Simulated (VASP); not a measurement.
Crystal: TePb.

```
Te Pb
1.0
     0.00000    3.26786    3.26786
     3.26786    0.00000    3.26786
     3.26786    3.26786    0.00000
Te Pb
1 1
Direct
  0.50000 0.50000 0.50000
  0.00000 0.00000 0.00000
```

Base run:

* Program: VASP 6.6.1
* Functional: PBE
* Potentials or basis: VASP PAW PBE potentials, release 64 (Te, Pb_d)
* Cutoff: 500 eV
* k mesh: 6 × 6 × 6
* Occupations: gaussian, width 0.01 eV
* Spin: no spin polarisation

Its results: band gap on the k mesh 0.80 eV; pressure 0.6 GPa.

Q: The run is repeated on the same cell with these changes: functional from PBE to r2SCAN; cutoff from 500 eV to 550 eV. What comes out?

A: Band gap on the k mesh 1.09 eV; pressure 0.0 GPa.

Caveats: spin-orbit coupling is left out, which moves the levels of the heavy elements; the PAW data sets were made with another functional, which shifts forces and pressure a little (at least some runs).

A k mesh can miss the band edges.

Wall-clock times with 2 atoms in the input: PBE single point, 32 s; r2SCAN single point, 2.5 min. They ran on one MPI rank of Intel Xeon 8259CL. Launch command: `mpirun -np 1 vasp_std > vasp.out`. Each time covers all that its run computed. The hosts were shared, so the times are rough.
